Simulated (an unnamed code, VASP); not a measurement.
## Two plane-wave programs on PbS

```
CELL_PARAMETERS angstrom
8.49874 0.00000 0.00000
0.00000 4.24881 0.00000
0.00000 0.00000 6.01115
ATOMIC_POSITIONS crystal
Pb 0.12461 0.75000 0.75026
Pb 0.62461 0.75000 0.74974
Pb 0.87539 0.25000 0.24974
Pb 0.37539 0.25000 0.25026
S 0.87541 0.25000 0.75050
S 0.37541 0.25000 0.74950
S 0.12459 0.75000 0.24950
S 0.62459 0.75000 0.25050
```

Alike in both runs: functional PBE; k mesh 4 × 8 × 6; occupations gaussian, width 0.02 eV; no spin polarisation.

The unnamed code relaxed the structure, and its values are those at the end. VASP's run is a single point on that final structure, the one shown.

|  | VASP | unnamed code |
| --- | --- | --- |
| version | VASP 6.6.1 | unnamed code |
| potentials or method | VASP PAW PBE potentials, release 64 (Pb_d, S) | scalar-relativistic, plane waves, PAW |
| plane-wave cutoff (eV) | 520 | 420 |
| valence electrons in the cell | 80 | 80 |

|  | VASP | unnamed code | unnamed code less VASP |
| --- | --- | --- | --- |
| gap on the k mesh at the Fermi level (eV) | 0.50 | 0.49 | -0.007 |
| least direct gap on the mesh (eV) | 0.50 | 0.49 | -0.007 |
| pressure (GPa) | -0.1 | 0.0 | +0.08 |

Spin-orbit coupling is off throughout.

Time and hardware:

|  | unnamed code | VASP |
| --- | --- | --- |
| wall time | 147 s | not given |
| run on | 1 thread | 1 core |
| processor | Arm Neoverse V2 | Intel Xeon 8259CL |
| launch command | `dft run input.yaml --threads 1 --pin off --max-ram 2560MiB --backend cpu --events-out ev --progress --plain --runs-dir out` | `mpirun -np 1 vasp_std > vasp.out` |

Each time is that of a single run on a host shared with other jobs, which can slow it. The unnamed code's time covers its whole relaxation, of 4 steps. The unnamed code was a development build.
